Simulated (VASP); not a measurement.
Here is a VASP 6.6.1 calculation.

File INCAR:

```
SYSTEM = Hf7CuO15
ALGO = Normal
EDIFF = 1E-7
EDIFFG = -0.03
ENCUT = 520
GGA = PE
GGA_COMPAT = .FALSE.
IBRION = 2
ISIF = 2
ISMEAR = 0
ISPIN = 2
LASPH = .TRUE.
LCHARG = .FALSE.
LMAXMIX = 4
LORBIT = 11
LREAL = .FALSE.
LWAVE = .FALSE.
MAGMOM = 0 0 0 0 0 0.01 0 0.64 0 0.01 0 0 0.06 0 0.04 0 0 0 0.13 0 0.01 0.13 0
NELM = 200
NELMIN = 4
NSW = 100
NUPDOWN = 1.0
PREC = Accurate
SIGMA = 0.01
```

KPOINTS

```
Automatic mesh
0
Gamma
  1 1 1
  0.25 0.25 0.25
```

Contents of POSCAR:

```
Hf7CuO15
1.0
   -0.8929106200      5.2124939800      5.2775973300
    4.2687115500      0.0000000000      5.2725637200
    5.1616221700      5.2124939800     -0.0050336100
Hf Cu O
7 1 15
Direct
    0.4448699700      0.2635013000      0.0122445000
    0.9448699700      0.7635013000      0.5122445000
    0.0122445000      0.7793842300      0.9448699700
    0.5122445000      0.2793842300      0.4448699700
    0.0551300300      0.2364987000      0.4877555000
    0.5551300300      0.7364987000      0.9877555000
    0.9877555000      0.2206157700      0.0551300300
    0.4877555000      0.7206157700      0.5551300300
    0.1351439000      0.8415200700      0.6076472400
    0.6351439000      0.3415200700      0.1076472400
    0.1076472400      0.4156887900      0.1351439000
    0.6076472400      0.9156887900      0.6351439000
    0.3648561000      0.6584799300      0.8923527600
    0.8648561000      0.1584799300      0.3923527600
    0.3923527600      0.0843112100      0.3648561000
    0.8923527600      0.5843112100      0.8648561000
    0.3049605300      0.0434466800      0.0237112600
    0.0237112600      0.1278815400      0.8049605300
    0.5237112600      0.6278815400      0.3049605300
    0.1950394700      0.4565533200      0.4762887400
    0.6950394700      0.9565533200      0.9762887400
    0.4762887400      0.3721184600      0.6950394700
    0.9762887400      0.8721184600      0.1950394700
```

Potentials or basis: VASP PAW PBE potentials, release 64 (Hf_pv, Cu, O).

Run with:

```console
$ cat potpaw_PBE.64/Hf_pv/POTCAR potpaw_PBE.64/Cu/POTCAR potpaw_PBE.64/O/POTCAR > POTCAR
$ mpirun -np 1 vasp_std > vasp.out
```

Task: What does it give for the energy gained by relaxing?

Result: 78.4 meV/atom.

Forces in eV/Å, atoms in the order of the input:
```
Hf   0.016 -0.003  0.006
Hf   0.004  0.006 -0.004
Hf  -0.023  0.014 -0.008
Hf  -0.002 -0.010 -0.004
Hf  -0.009 -0.003  0.006
Hf  -0.004 -0.001 -0.010
Hf   0.005  0.009  0.008
Cu   0.005 -0.004  0.006
O   -0.003 -0.003  0.003
O   -0.001  0.013  0.007
O   -0.005  0.002  0.001
O    0.002  0.000 -0.004
O    0.007 -0.004  0.006
O   -0.001 -0.011  0.009
O    0.005  0.012 -0.013
O    0.001 -0.007 -0.004
O   -0.005  0.003 -0.008
O    0.000 -0.005  0.001
O   -0.001  0.004  0.008
O    0.001 -0.005 -0.012
O   -0.002  0.000  0.001
O    0.004 -0.011 -0.011
O    0.003  0.001  0.015
```

Caveat: the k points lie up to 0.55 Å⁻¹ apart; the total moment is fixed, so each spin has its own Fermi level and the state may be an excited one.

Cost: the PBE relaxation behind this (23 atoms in its input) took 93 min of wall time on one MPI rank of Intel Xeon 8259CL. The host was shared, so the time is rough.
